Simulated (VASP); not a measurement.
# VN in VASP: single point with PBE

Aim: the single point of VN with PBE.

Everything below comes from runs of VASP 6.6.1. Logs are shortened: lines on timing, memory, paths and dates and some standing lists are left out, and cuts for length are marked.

## (1) The cell of the first run

The cell holds a slab with vacuum, 6 atoms: a = 2.911 Å, b = 2.911 Å, c = 21.986 Å, α = 90.00°, β = 90.00°, γ = 90.00°.

## (2) Single point, PBE

INCAR reads:

```
SYSTEM = VN
PREC = Accurate
ENCUT = 520
EDIFF = 1E-6
ISMEAR = 1
SIGMA = 0.1
LREAL = .FALSE.
LASPH = .TRUE.
NELM = 120
ALGO = Normal
ISIF = 2
LWAVE = .FALSE.
LCHARG = .FALSE.
LDIPOL = .TRUE.
IDIPOL = 3
DIPOL = 0.5 0.5 0.365
GGA = PE
NBANDS = 36
GGA_COMPAT = .FALSE.
NELMDL = -8
```

KPOINTS reads:

```
regular mesh
0
G
  12 12 1
  0 0 0
```

POSCAR reads:

```
VN
1.0
    2.9108335958      0.0000000000      0.0000000000
    0.0000000000      2.9108335958      0.0000000000
    0.0000000000      0.0000000000     21.9861797388
V N
3 3
Direct
    0.0000000000      0.0000000000      0.2728987060
    0.5000000000      0.5000000000      0.3646804622
    0.0000000000      0.0000000000      0.4501781861
    0.5000000000      0.5000000000      0.2728987060
    0.0000000000      0.0000000000      0.3613970347
    0.5000000000      0.5000000000      0.4661315231
```

Potentials or basis: VASP PAW PBE potentials, release 64 (V_sv, N).

Run with:

```
$ cat potpaw_PBE.64/V_sv/POTCAR potpaw_PBE.64/N/POTCAR > POTCAR
$ mpirun -np 1 vasp_std > vasp.out
```

OUTCAR:

```text
SYSTEM = VN
   PREC = Accurate
   ENCUT = 520
   EDIFF = 1E-6
   ISMEAR = 1
   LREAL = .FALSE.
   LASPH = .TRUE.
   NELM = 120
   ISIF = 2
   GGA = PE
   NELMDL = -8

 ion  position               nearest neighbor table
   1  0.000  0.000  0.273-   5 1.95   4 2.06   4 2.06   4 2.06   4 2.06   2 2.88   2 2.88   2 2.88
                             2 2.88
   2  0.500  0.500  0.365-   4 2.02   5 2.06   5 2.06   5 2.06   5 2.06   6 2.23   3 2.79   3 2.79
                             3 2.79   3 2.79   1 2.88   1 2.88   1 2.88   1 2.88
   3  0.000  0.000  0.450-   5 1.95   6 2.09   6 2.09   6 2.09   6 2.09   2 2.79   2 2.79   2 2.79
                             2 2.79
   4  0.500  0.500  0.273-   2 2.02   1 2.06   1 2.06   1 2.06   1 2.06
   5  0.000  0.000  0.361-   1 1.95   3 1.95   2 2.06   2 2.06   2 2.06   2 2.06
   6  0.500  0.500  0.466-   3 2.09   3 2.09   3 2.09   3 2.09   2 2.23

  LATTYP: Found a simple tetragonal cell.
 ALAT       =     2.9108335958
 C/A-ratio  =     7.5532245370

  Lattice vectors:

 A1 = (   2.9108335958,   0.0000000000,   0.0000000000)
 A2 = (   0.0000000000,   2.9108335958,   0.0000000000)
 A3 = (   0.0000000000,   0.0000000000,  21.9861797388)

Analysis of symmetry for initial positions (statically):
=====================================================================
 Subroutine PRICEL returns:
 Original cell was already a primitive cell.

 Routine SETGRP: Setting up the symmetry group for a
 simple tetragonal supercell.

 Subroutine GETGRP returns: Found  8 space group operations
 (whereof  8 operations were pure point group operations)
 out of a pool of 16 trial point group operations.

The static configuration has the point symmetry C_4v.

Analysis of symmetry for dynamics (positions and initial velocities):
=====================================================================
 Subroutine PRICEL returns:
 Original cell was already a primitive cell.

 Routine SETGRP: Setting up the symmetry group for a
 simple tetragonal supercell.

 Subroutine GETGRP returns: Found  8 space group operations
 (whereof  8 operations were pure point group operations)
 out of a pool of 16 trial point group operations.

The dynamic configuration has the point symmetry C_4v.

 Subroutine INISYM returns: Found  8 space group operations
 (whereof  8 operations are pure point group operations),
 and found     1 'primitive' translations

----------------------------------------------------------------------------------------

                                     Primitive cell

  volume of cell :     186.2879

  direct lattice vectors                    reciprocal lattice vectors
     2.910833596  0.000000000  0.000000000     0.343544200  0.000000000  0.000000000
     0.000000000  2.910833596  0.000000000     0.000000000  0.343544200  0.000000000
     0.000000000  0.000000000 21.986179739     0.000000000  0.000000000  0.045483118

  length of vectors
     2.910833596  2.910833596 21.986179739     0.343544200  0.343544200  0.045483118

  position of ions in fractional coordinates (direct lattice)
     0.000000000  0.000000000  0.272898706
     0.500000000  0.500000000  0.364680462
     0.000000000  0.000000000  0.450178186
     0.500000000  0.500000000  0.272898706
     0.000000000  0.000000000  0.361397035
     0.500000000  0.500000000  0.466131523

  ion indices of the primitive-cell ions
   primitive index   ion index
                 1           1
                 2           2
                 3           3
                 4           4
                 5           5
                 6           6

----------------------------------------------------------------------------------------

 KPOINTS: regular mesh

Automatic generation of k-mesh.
 Grid dimensions read from file:
 generate k-points for:   12   12    1

 Generating k-lattice:

  Cartesian coordinates                     Fractional coordinates (reciprocal lattice)
     0.028628683  0.000000000  0.000000000     0.083333333  0.000000000  0.000000000
     0.000000000  0.028628683  0.000000000     0.000000000  0.083333333  0.000000000
     0.000000000  0.000000000  0.045483118     0.000000000  0.000000000  1.000000000

  Length of vectors
     0.028628683  0.028628683  0.045483118

  Shift w.r.t. Gamma in fractional coordinates (k-lattice)
     0.000000000  0.000000000  0.000000000

 Subroutine IBZKPT returns following result:
 ===========================================

 Found     28 irreducible k-points:

 Following reciprocal coordinates:
            Coordinates               Weight
  0.000000  0.000000  0.000000      1.000000
  0.083333  0.000000  0.000000      4.000000
  0.166667  0.000000  0.000000      4.000000
  0.250000  0.000000  0.000000      4.000000
  0.333333  0.000000  0.000000      4.000000
  0.416667  0.000000  0.000000      4.000000
[... 16 lines left out ...]
  0.333333  0.333333  0.000000      4.000000
  0.416667  0.333333  0.000000      8.000000
 [... further k-points ...]
   k-points           NKPTS =     28   k-points in BZ     NKDIM =     28   number of bands    NBANDS=     36
   number of dos      NEDOS =    301   number of ions     NIONS =      6
   total plane-waves  NPLWV =  96768
   dimension x,y,z NGX =    24 NGY =   24 NGZ =  168
   dimension x,y,z NGXF=    48 NGYF=   48 NGZF=  336
   ions per type =               3   3
   NGX,Y,Z   is equivalent  to a cutoff of  13.71, 13.71, 12.70 a.u.
   NGXF,Y,Z  is equivalent  to a cutoff of  27.41, 27.41, 25.41 a.u.
 SYSTEM =  VN
   PREC   = accura    normal or accurate (medium, high low for compatibility)
   ISTART =      0    job   : 0-new  1-cont  2-samecut
   ICHARG =      2    charge: 1-file 2-atom 10-const
   ISPIN  =      1    spin polarized calculation?
   LNONCOLLINEAR =      F non collinear calculations
   LSORBIT =      F    spin-orbit coupling
   LASPH  =      T    aspherical Exc in radial PAW
   ENCUT  =  520.0 eV  38.22 Ry    6.18 a.u.   5.41  5.41 40.88*2*pi/ulx,y,z
   NELM   =    120;   NELMIN=  2; NELMDL= -8     # of ELM steps
   EDIFF  = 0.1E-05   stopping-criterion for ELM
   LREAL  =      F    real-space projection
   EDIFFG = 0.1E-04   stopping-criterion for IOM
   NSW    =      0    number of steps for IOM
   IBRION =     -1    ionic relax: 0-MD 1-quasi-New 2-CG
   NFREE  =      0    steps in history (QN), initial steepest desc. (CG)
   ISIF   =      2    stress and relaxation
   ISYM   =      2    0-nonsym 1-usesym 2-fastsym
   POTIM  = 0.5000    time-step for ionic-motion
   TEBEG  =    0.0;   TEEND  =   0.0 temperature during run
   PSTRESS=    0.0 pullay stress
   NELECT =      54.0000    total number of electrons
   NUPDOWN=      -1.0000    fix difference up-down
   EMIN   =  10.00;   EMAX   =-10.00  energy-range for DOS
   EFERMI =   0.00;   METHOD = LEGACY
   ISMEAR =     1;   SIGMA  =   0.10  broadening in eV -4-tet -1-fermi 0-gaus
   EFERMI_NEDOS =   21; number of points for ismear=-14 and -15
   IALGO  =     38    algorithm
   IMIX   =      4    mixing-type and parameters
     AMIX     =   0.40;   BMIX     =  1.00
     AMIX_MAG =   1.60;   BMIX_MAG =  1.00
  volume/ion in A,a.u.               =      31.05       209.52
  Fermi-wavevector in a.u.,A,eV,Ry     =   1.083456  2.047435 15.971562  1.173877
  Thomas-Fermi vector in A             =   2.219522
   LORBIT       =      0    0 simple, 1 ext, 2 COOP (PROOUT), +10 PAW based schemes
   GGA     = PE    functional components
   LHFCALC =     F    Hartree Fock is set to
   AEXX    =    0.0000 exact exchange contribution
   IVDW    =     0    specifies the selected vdW correction
   LEPSILON=     F    determine dielectric tensor
   LRPA    =     F    only Hartree local field effects (RPA)
 non-spin polarized calculation
 Methfessel and Paxton  Order N= 1 SIGMA  =   0.10
  energy-cutoff  :      520.00
  volume of cell :      186.29
 maximum number of plane-waves:      5081
 NGX is ok and might be reduce to    24
   NGX = 11   NGY = 11   NGZ = 81

 dipolmoment           0.000000      0.000000     -0.578186 electrons x Angstroem

 number of electron      54.0000004 magnetization

 dipolmoment           0.000000      0.000000      0.036777 electrons x Angstroem

 Free energy of the ion-electron system (eV)
  ---------------------------------------------------
  ext. energy  EPLUGINS =         0.00000000
  ---------------------------------------------------
  free energy    TOTEN  =       -56.63874702 eV

  energy without entropy =      -56.63150720  energy(sigma->0) =      -56.63633375

 E-fermi :   0.5813     XC(G=0):  -4.6884

 val. band max:        0.5688735559   @ k =   0.4167   0.0000   0.0000
 cond. band min:       0.5900930046   @ k =   0.1667   0.1667   0.0000
 fundamental gap:      0.0212194487
 Fermi energy:         0.5813426881

 k-point     1 :       0.0000    0.0000    0.0000
  band No.  band energies     occupation
      1     -64.7538      2.00000
      2     -64.6644      2.00000
      3     -64.4830      2.00000
      4     -38.6795      2.00000
      5     -38.5467      2.00000
      6     -38.5172      2.00000
[... 28 lines left out ...]
     35       1.5013     -0.00000
     36       2.4815     -0.00000

 k-point     2 :       0.0833    0.0000    0.0000
  band No.  band energies     occupation
      1     -64.7519      2.00000
      2     -64.6623      2.00000
      3     -64.4821      2.00000
      4     -38.6777      2.00000
      5     -38.5660      2.00000
      6     -38.5208      2.00000
[... 28 lines left out ...]
     35       1.7066     -0.00000
     36       2.4287     -0.00000

 k-point     3 :       0.1667    0.0000    0.0000
  band No.  band energies     occupation
      1     -64.7468      2.00000
      2     -64.6563      2.00000
      3     -64.4795      2.00000
      4     -38.6776      2.00000
      5     -38.6119      2.00000
      6     -38.5420      2.00000
[... 28 lines left out ...]
     35       2.4561     -0.00000
     36       2.5948      0.00000

 k-point     4 :       0.2500    0.0000    0.0000
  band No.  band energies     occupation
      1     -64.7398      2.00000
      2     -64.6481      2.00000
      3     -64.4762      2.00000
      4     -38.6977      2.00000
      5     -38.6699      2.00000
      6     -38.5687      2.00000
[... 28 lines left out ...]
     35       3.2041      0.00000
     36       3.5211      0.00000

 k-point     5 :       0.3333    0.0000    0.0000
  band No.  band energies     occupation
      1     -64.7329      2.00000
      2     -64.6398      2.00000
      3     -64.4729      2.00000
      4     -38.7414      2.00000
      5     -38.7285      2.00000
      6     -38.6215      2.00000
[... 655 lines left out ...]
 k-point    22 :       0.5000    0.2500    0.0000
  band No.  band energies     occupation
      1     -64.7141      2.00000
      2     -64.6198      2.00000
      3     -64.4572      2.00000
      4     -38.7554      2.00000
      5     -38.7368      2.00000
      6     -38.6772      2.00000
[... 28 lines left out ...]
     35       3.1333      0.00000
     36       3.6650      0.00000

 k-point    23 :       0.3333    0.3333    0.0000
  band No.  band energies     occupation
      1     -64.7144      2.00000
      2     -64.6205      2.00000
      3     -64.4564      2.00000
      4     -38.7048      2.00000
      5     -38.6929      2.00000
      6     -38.6566      2.00000
[... 28 lines left out ...]
     35       2.8278      0.00000
     36       2.9930      0.00000

 k-point    24 :       0.4167    0.3333    0.0000
  band No.  band energies     occupation
      1     -64.7099      2.00000
      2     -64.6157      2.00000
      3     -64.4524      2.00000
      4     -38.7320      2.00000
      5     -38.7179      2.00000
      6     -38.6617      2.00000
[... 28 lines left out ...]
     35       2.9463      0.00000
     36       3.0269      0.00000

 [... further k-points ...]

------------------------ aborting loop because EDIFF is reached ----------------------------------------

 vacuum level on the upper side and lower side of the slab       (xc-potential included)         0.239        -0.515

  FORCE on cell =-STRESS in cart. coord.  units (eV):
  Direction    XX          YY          ZZ          XY          YZ          ZX
  --------------------------------------------------------------------------------------
  -------------------------------------------------------------------------------------
  Total       -5.8881122     -5.8881122     -0.4438946      0.0000000      0.0000000      0.0000000
  in kB      -50.6409829    -50.6409829     -3.8177362      0.0000000      0.0000000      0.0000000
  external PRESSURE =     -35.0332340 kB  Pullay stress =       0.0000000 kB

 VOLUME and BASIS-vectors are now :
 -----------------------------------------------------------------------------
  energy-cutoff  :      520.00
  volume of cell :      186.29
      direct lattice vectors                 reciprocal lattice vectors
     2.910833596  0.000000000  0.000000000     0.343544200  0.000000000  0.000000000
     0.000000000  2.910833596  0.000000000     0.000000000  0.343544200  0.000000000
     0.000000000  0.000000000 21.986179739     0.000000000  0.000000000  0.045483118

 POSITION                                       TOTAL-FORCE (eV/Angst)
 -----------------------------------------------------------------------------------
      0.00000      0.00000      6.00000        -0.000000      0.000000      1.415195
      1.45542      1.45542      8.01793        -0.000000     -0.000000      0.000146
      0.00000      0.00000      9.89770         0.000000      0.000000      0.403620
      1.45542      1.45542      6.00000         0.000000      0.000000     -1.640643
      0.00000      0.00000      7.94574        -0.000000      0.000000      0.523760
      1.45542      1.45542     10.24845        -0.000000      0.000000     -0.702078
 -----------------------------------------------------------------------------------
    total drift:                                0.000000      0.000000     -0.000028

  FREE ENERGIE OF THE ION-ELECTRON SYSTEM (eV)
  ---------------------------------------------------
  free  energy   TOTEN  =       -56.6387470209 eV

  energy  without entropy=      -56.6315072049  energy(sigma->0) =      -56.63633375

 vacuum level on the upper side and lower side of the slab         4.701         3.929
```

It took 5.3 min on 1 thread of Intel Xeon (Emerald Rapids), shared host; peak memory 0.38 GiB.

Results:

```yaml
Free_energy: -56.6387 eV
Largest_force: 1.641 eV/Å
Band_gap_on_the_k_mesh: zero (bands 27 and 28 overlap by 1.33 eV)
```

Forces in eV/Å, atoms in the order of the input:
```
V    0.000  0.000  1.415
V    0.000  0.000  0.000
V    0.000  0.000  0.404
N    0.000  0.000 -1.641
N    0.000  0.000  0.524
N    0.000  0.000 -0.702
```

Levels at points of the mesh, in eV from the Fermi level:
```
           k point  band 25  band 26  band 27  band 28  band 29  band 30
(0.00, 0.00, 0.00)    -2.08    -2.08    -1.50    -0.68    -0.68    -0.41
(0.50, 0.00, 0.00)     0.10     0.16     0.56     0.60     0.71     0.78
(0.50, 0.50, 0.00)    -2.63    -2.48     0.03     0.03     0.49     1.32
```

Caveat: the run has no spin polarisation.

The gap in the log of VASP goes by the Fermi energy; the results here count the filled bands.